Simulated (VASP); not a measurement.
## CoSi2 (fluorite type): relaxation of cell and atoms with r2SCAN

The system is CoSi2 (fluorite type).

```
Co Si
1.0
     0.00000    2.64703    2.64703
     2.64703    0.00000    2.64703
     2.64703    2.64703    0.00000
Co Si
1 2
Direct
  0.00000 0.00000 0.00000
  0.25000 0.25000 0.25000
  0.75000 0.75000 0.75000
```

* Program: VASP 6.6.1
* Task: relaxation of cell and atoms
* Functional: r2SCAN
* Potentials or basis: VASP PAW PBE potentials, release 64 (Co, Si)
* Cutoff: 600 eV
* k mesh: 11 × 11 × 11
* Occupations: fermi-dirac, width 0.05 eV
* Spin: no spin polarisation
* Dipole correction: no
* Further INCAR settings: ALGO = Normal; EDIFF = 1e-06; IBRION = 2; EDIFFG = -0.005; NSW = 60; ISIF = 3

* Relaxed volume: 12.50 Å³/atom
* Relaxed cell: a = 3.757 Å, b = 3.757 Å, c = 3.757 Å, α = 60.00°, β = 60.00°, γ = 60.00°
* Space group after relaxing (to 0.1 Å): Fm-3m (No. 225)
* Energy gained by relaxing: 0.9 meV/atom
* Ionic steps: 3
* Pressure after relaxing: 0.0 GPa
* Band gap on the k mesh: zero (an odd number of electrons rules out a gap without spin polarisation)

Step by step:
```csv
step,energy change (eV),largest force (eV/Å),pressure (GPa),volume (Å³)
1,0.0000,0.0000,2.23,37.09
2,0.0017,0.0000,-2.69,38.03
3,-0.0028,0.0000,0.01,37.50
```

Final structure:
```cif
data_structure
_symmetry_space_group_name_H-M 'P 1'
_symmetry_Int_Tables_number 1
_cell_length_a 3.7571
_cell_length_b 3.7571
_cell_length_c 3.7571
_cell_angle_alpha 60.000
_cell_angle_beta 60.000
_cell_angle_gamma 60.000
_cell_volume 37.50
loop_
_atom_site_label
_atom_site_type_symbol
_atom_site_fract_x
_atom_site_fract_y
_atom_site_fract_z
_atom_site_occupancy
Co1 Co 0.00000 0.00000 0.00000 1
Si1 Si 0.25000 0.25000 0.25000 1
Si2 Si 0.75000 0.75000 0.75000 1
```

Levels at points of the mesh, in eV from the Fermi level:
```
           k point  band 7  band 8  band 9  band 10  band 11  band 12
(0.00, 0.00, 0.00)    1.51    3.60    3.60     3.72     3.72     3.72
```

Run time: 9.2 min on 1 thread of Intel Xeon 8259CL, on a shared host, peak memory 0.2 GiB.

Caveat: the PAW data sets were made with another functional, which shifts forces and pressure a little; the run has no spin polarisation. Spin polarisation is off, so any magnetic state and its effect on volume and gap are missing.
